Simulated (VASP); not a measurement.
Here is a VASP 6.6.1 calculation.

File INCAR:

```
SYSTEM = SiNi
ALGO = Normal
EDIFF = 1E-6
ENCUT = 520
GGA = PS
ISIF = 2
ISMEAR = -1
ISPIN = 2
LASPH = .TRUE.
LCHARG = .FALSE.
LMAXMIX = 4
LORBIT = 11
LREAL = .FALSE.
LWAVE = .FALSE.
MAGMOM = 1 1 1 1 0 0 0 0
NBANDS = 42
NELM = 150
PREC = Accurate
SIGMA = 0.05
```

The input KPOINTS:

```
k-points
0
G
  5 8 5
  0 0 0
```

Contents of POSCAR:

```
SiNi
1.0
    5.0673066643      0.0000000000      0.0000000000
    0.0000000000      3.3798272263      0.0000000000
    0.0000000000      0.0000000000      5.5116986149
Ni Si
4 4
Direct
    0.9904249404      0.7500000000      0.8125906206
    0.5095750596      0.2500000000      0.3125906206
    0.4904249404      0.7500000000      0.6874093794
    0.0095750596      0.2500000000      0.1874093794
    0.6787722641      0.2500000000      0.9117116414
    0.8212277359      0.7500000000      0.4117116414
    0.1787722641      0.2500000000      0.5882883586
    0.3212277359      0.7500000000      0.0882883586
```

Potentials or basis: VASP PAW PBE potentials, release 64 (Ni, Si).

Command:

```sh
$ cat potpaw_PBE.64/Ni/POTCAR potpaw_PBE.64/Si/POTCAR > POTCAR
$ mpirun -np 1 vasp_std > vasp.out
```

(1) What does it give for the pressure?

(2) What does it give for the band gap on the k mesh?

(3) Estimate the net moment.

Results:

(1) 0.2 GPa.

(2) zero (filled and empty bands overlap).

(3) 0.00 μB per cell.

Caveat: the moments typed at the start vanished in this run; the PAW data sets were made with another functional, which shifts forces and pressure a little.

Timing: the PBEsol single point behind this (8 atoms in its input) took 4.1 min of wall time on one MPI rank of AMD EPYC 9R45 (Zen 5). The host was shared with other jobs.
